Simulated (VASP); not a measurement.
# SiC: single point with LDA

SiC:

```
Si C
1.0
     0.00000    1.95430    1.95430
     1.95430    0.00000    1.95430
     1.95430    1.95430    0.00000
Si C
1 1
Cartesian
  0.0000 0.0000 0.0000
  0.9772 0.9772 0.9772
```

```yaml
Program: VASP 6.6.1
Task: single point
Functional: LDA
Potentials_or_basis: VASP PAW LDA potentials, release 64 (Si, C)
Cutoff: 600 eV
k_mesh: 16 × 16 × 16
Occupations: gaussian, width 0.02 eV
Spin: no spin polarisation
Dipole_correction: no
Further_INCAR_settings: ALGO = Normal; EDIFF = 1e-06; NBANDS = 11
```

```json
{
  "Pressure": "125.4 GPa",
  "Band gap on the k mesh": "0.96 eV (least direct gap 4.76 eV)"
}
```

Levels at points of the mesh, in eV from the valence-band top:
```
           k point  band 1  band 2  band 3  band 4  band 5  band 6  band 7  band 8  band 9
(0.00, 0.00, 0.00)  -18.08   -0.01   -0.01   -0.01    9.86    9.86    9.86   10.30   16.56
(0.50, 0.00, 0.00)  -13.07  -10.55   -1.08   -1.08    8.58    8.58    8.61   11.83   20.73
(0.50, 0.50, 0.00)  -11.25   -9.03   -3.80   -3.80    0.96    5.55   17.89   17.89   19.66
```

Wall time 13 s on 1 thread of Intel Xeon 8481C, with other jobs on the host, peak memory 0.14 GiB.

Caveat: the cell stands under pressure. A k mesh can miss the band edges.
